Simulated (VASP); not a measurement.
A run of VASP 6.6.1:

File INCAR:

```
SYSTEM = ZrTe3Pd
ALGO = Normal ; EDIFF = 1E-6
ENCUT = 500 ; GGA = PE
GGA_COMPAT = .FALSE. ; ISIF = 2
ISMEAR = 0 ; ISPIN = 2
LASPH = .TRUE. ; LCHARG = .FALSE.
LMAXMIX = 4 ; LORBIT = 11
LREAL = .FALSE. ; LWAVE = .FALSE.
MAGMOM = 1 1 0 0 0 0 0 0 1 1 ; NBANDS = 55
NELM = 200 ; PREC = Accurate
SIGMA = 0.1
```

The input KPOINTS:

```
k-points
0
G
  3 3 3
  0 0 0
```

File POSCAR:

```
ZrTe3Pd
1.0
    4.0897438649      2.3612147213      4.1559593563
   -4.0897438649      2.3612147213      4.1559593563
    0.0000000000     -4.7224294426      4.1559593563
Zr Te Pd
2 6 2
Direct
    0.7500000000      0.7500000000      0.7500000000
    0.2500000000      0.2500000000      0.2500000000
    0.3814691473      0.7500000000      0.1185308527
    0.7500000000      0.1185308527      0.3814691473
    0.1185308527      0.3814691473      0.7500000000
    0.2500000000      0.8814691473      0.6185308527
    0.8814691473      0.6185308527      0.2500000000
    0.6185308527      0.2500000000      0.8814691473
    0.5000000000      0.5000000000      0.5000000000
    0.0000000000      0.0000000000      0.0000000000
```

Potentials or basis: VASP PAW PBE potentials, release 64 (Zr_sv, Te, Pd).

Launch:

```bash
$ cat potpaw_PBE.64/Zr_sv/POTCAR potpaw_PBE.64/Te/POTCAR potpaw_PBE.64/Pd/POTCAR > POTCAR
$ mpirun -np 1 vasp_std > vasp.out
```

Hardware: 1 thread of Oxide Virtual Turin-like Processor, with other jobs on the host.

Problem. Estimate the wall time of this run.

Solution. Run time: 3.8 min on 1 thread of Oxide Virtual Turin-like Processor, on a shared host, peak memory 0.43 GiB. Counts: scf iterations 17, k points 6.
